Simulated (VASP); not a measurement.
The system is C.

```
C
1.0
     1.88345   -2.02243    0.00000
     1.88345    2.02243    0.00000
     0.00000    0.00000    5.42385
C
8
Cartesian
  0.7370 -0.2593 3.3695
  1.1465 -0.2593 0.6576
  3.0299 0.2593 3.3695
  2.6204 -0.2593 4.7663
  2.6204 0.2593 0.6576
  1.1465 0.2593 4.7663
  3.0299 -0.2593 2.0544
  0.7370 0.2593 2.0544
```

The cell was generated, and may not be a known phase.

* Program: VASP 6.6.1
* Task: relaxation of cell and atoms
* Functional: PBE
* Potentials or basis: VASP PAW PBE potentials, release 64 (C)
* Cutoff: 600 eV
* k mesh: 6 × 6 × 4
* Occupations: gaussian, width 0.1 eV
* Spin: no spin polarisation

At the start: pressure 75.7 GPa; volume 5.17 Å³/atom.

Q: How do energy, volume and symmetry change on relaxing?

A: Over 32 steps the energy falls by 1566.7 meV/atom and the volume is 7.55 Å³/atom (+46.2 %); space group Ccce (No. 68, to 0.1 Å) before, Fmmm (No. 69, to 0.1 Å).

The path:
```
step  energy change (eV)  largest force (eV/Å)  pressure (GPa)  volume (Å³)
   1              0.0000                4.8593           75.67        41.32
   2              0.7240                2.1087           -3.64        57.55
   3             -0.3059                2.8805           -5.16        53.95
   4             -1.4694                2.7454           -2.02        50.48
   5             -2.3311                1.1424           17.72        45.76
   6             -2.9882                1.0141          -15.54        50.95
   7             -3.0116                0.6910          -11.05        50.01
   8             -3.8098                1.7392            2.47        49.48
   9             -3.8566                4.4117           81.73        46.41
  10             -4.8448                4.0509           23.18        48.65
  11             -5.1447                4.4550           48.30        47.65
  12             -5.1991                4.4299           43.28        47.84
  13             -5.2785                4.4441           44.91        47.88
  14             -5.4481                4.5232           50.39        47.99
  15             -5.3986                4.3565           62.52        48.13
  16             -5.5028                4.4163           55.99        48.07
  17             -5.7236                4.3694           54.32        48.34
  18             -6.3604                4.2179           49.52        49.13
  19             -7.5242                4.1413           41.11        50.73
  20             -9.3487                3.9822           25.37        54.03
  21            -10.7159                4.3564           -2.29        60.95
  22            -11.9279                1.6713           -8.19        62.56
  23            -12.1864                0.4986          -11.40        63.72
  24            -12.4088                0.1422           -6.83        62.80
  25            -12.4784                0.4660           -1.99        61.98
  26            -12.5021                0.1077           -1.59        61.69
  27            -12.5068                0.3279           -1.28        61.49
  28            -12.5215                0.1740           -1.23        61.18
  29            -12.5286                0.0647           -1.14        60.77
  30            -12.5328                0.0447           -0.29        60.51
  31            -12.5331                0.0719           -0.03        60.44
  32            -12.5333                0.0383            0.08        60.40
```

Final structure:
```
C
1.0
     2.87559   -2.12971    0.00000
     2.87559    2.12971    0.00000
     0.00000    0.00000    4.93152
C
8
Direct
  0.33314 0.16660 0.62502
  0.33340 0.16686 0.12502
  0.66686 0.83340 0.62502
  0.83314 0.66660 0.87498
  0.66660 0.83314 0.12502
  0.16686 0.33340 0.87498
  0.83340 0.66686 0.37498
  0.16660 0.33314 0.37498
```

Caveat: the k points lie up to 0.32 Å⁻¹ apart in the final cell, too coarse for converged energies and pressures of a metal; the volume moved by over 15 % at a fixed basis, so the end points are rough.

Time and hardware: the PBE cell relaxation behind this (8 atoms in its input) took 7.7 min (wall time) on one MPI rank of Intel Xeon Platinum 8488C (Sapphire Rapids). Launch command: `mpirun -np 1 vasp_std > vasp.out`. The host was shared with other jobs.
